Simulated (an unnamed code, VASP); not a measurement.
## Zn: VASP beside the unnamed code

```xyz
2
Lattice="2.6144 0.0000 0.0000 -1.3072 2.2641 0.0000 0.0000 0.0000 4.8732" Properties=species:S:1:pos:R:3 pbc="T T T"
Zn    0.0000    1.5094    1.2183
Zn    1.3072    0.7547    3.6549
```

Alike in both runs: task relaxation of cell and atoms; functional LDA; k mesh 15 × 15 × 8; occupations gaussian, width 0.1 eV; no spin polarisation.

|  | VASP | unnamed code |
| --- | --- | --- |
| version | VASP 6.6.1 | unnamed code |
| potentials or method | VASP PAW LDA potentials, release 64 (Zn) | scalar-relativistic, plane waves, PAW |
| plane-wave cutoff (eV) | 600 | 420 |
| valence electrons in the cell | 24 | 24 |

The unnamed code gave:

* gap on the k mesh at the Fermi level, each at its own relaxed structure (eV): none
* relaxed volume (Å³/atom): 13.68
* relaxed length of the cell vector where the two differ most in proportion (Å): 2.549

What did VASP give for the same quantities?

gap on the k mesh at the Fermi level, each at its own relaxed structure (eV): none; relaxed volume (Å³/atom): 13.76; relaxed length of the cell vector where the two differ most in proportion (Å): 2.555.

The unnamed code warns that its potentials were made for another functional, while VASP's fit it. LDA's correlation is that of Perdew and Zunger in VASP and of Perdew and Wang (1992) in the unnamed code. A gap of «none» marks a metal or a gap that the smearing closes.

Time and hardware:

- unnamed code: 4.8 s of wall time on 4 threads of an Intel Xeon Platinum 8488C (Sapphire Rapids), started by `dft run input.yaml --threads 4 --pin off --max-ram 10240MiB --backend cpu --events-out ev --progress --plain --runs-dir out`.

Each run was timed once on a host shared with other jobs, which can slow it. The unnamed code's time covers its whole relaxation, of 6 steps. The unnamed code was a development build. These times show the scale of the cost.
